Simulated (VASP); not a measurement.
Wanted: the native input for a VASP 6.6.1 run.

```yaml
Task: single point
Functional: PBEsol
Potentials_or_basis: VASP PAW PBE potentials, release 64 (Pt, S)
Cutoff: 520 eV
k_mesh: 2 × 2 × 2
Occupations: fermi-dirac, width 0.026 eV
Spin: no spin polarisation
Dipole_correction: no
Further_INCAR_settings: LREAL = Auto; ALGO = Normal; EDIFF = 1e-06; NBANDS = 106
```

The structure of PtS2 lies in POSCAR:

```
PtS2
1.0
    0.0000000000      5.9246210000      5.9246210000
    5.9246210000      0.0000000000      5.9246210000
    5.9246210000      5.9246210000      0.0000000000
Pt S
8 16
Direct
   -0.0217542185      0.0002340234     -0.0077118013
    0.0242576698     -0.0468297466      0.5099061189
    0.0057172433      0.4918565255     -0.0107889602
    0.0121382448      0.4868075949      0.4993660354
    0.4874518556      0.0016860994      0.0099931287
    0.4973637132      0.0028044832      0.5011840420
    0.5150479668      0.5039095328     -0.0145042189
    0.5068635614      0.4791892173      0.5140665538
    0.1358275913      0.1029394117      0.1677209394
    0.3593242504      0.3398175174      0.3522672590
    0.0649082870      0.1236600620      0.6499143152
    0.4373258644      0.3259020282      0.8795371046
    0.1721532061      0.6444406317      0.0537375302
    0.3653853133      0.8299478566      0.4522421772
    0.1672268150      0.5301288471      0.6466142729
    0.3525104813      0.9691114419      0.8313650780
    0.6386986611      0.0761462210      0.1454669421
    0.8711796079      0.4496748400      0.3322754316
    0.6655796210      0.1320057435      0.5507032433
    0.8598689266      0.3520337419      0.9376266431
    0.5493198637      0.6585030502      0.1320005111
    0.9005924598      0.8271643030      0.3998699664
    0.6604208944      0.5864676407      0.6475130645
    0.8544993849      0.8607580130      0.8611983788
```

One way to write it, as run:

INCAR

```
ALGO = Normal
EDIFF = 1E-6
ENCUT = 520
GGA = PS
ISIF = 2
ISMEAR = -1
LASPH = True
LCHARG = True
LELF = True
LREAL = Auto
LVHAR = True
LWAVE = False
NBANDS = 106
NELM = 100
PREC = Accurate
SIGMA = 0.026
```

KPOINTS

```
k-points
0
Gamma
  2 2 2
```

Potentials or basis: VASP PAW PBE potentials, release 64 (Pt, S).

Launch:

```sh
$ cat potpaw_PBE.64/Pt/POTCAR potpaw_PBE.64/S/POTCAR > POTCAR
$ mpirun -np 1 vasp_std > vasp.out
```

Results of the run:

```
Pressure               : -1.2 GPa
Largest force          : 1.793 eV/Å
Band gap on the k mesh : zero (bands 88 and 89 overlap by 0.06 eV)
```

Caveat: the k points lie up to 0.46 Å⁻¹ apart; the atoms stand as in a frame of molecular dynamics; the structure was generated, so it needn't be the stable form of PtS2; the PAW data sets were made with another functional, which shifts forces and pressure a little; spin-orbit coupling is left out, which moves the levels of the heavy elements.

Wall time 9.6 min on 1 thread of Intel(R) Xeon(R) Platinum 8488C (Sapphire Rapids) (shared host), peak memory 0.66 GiB.
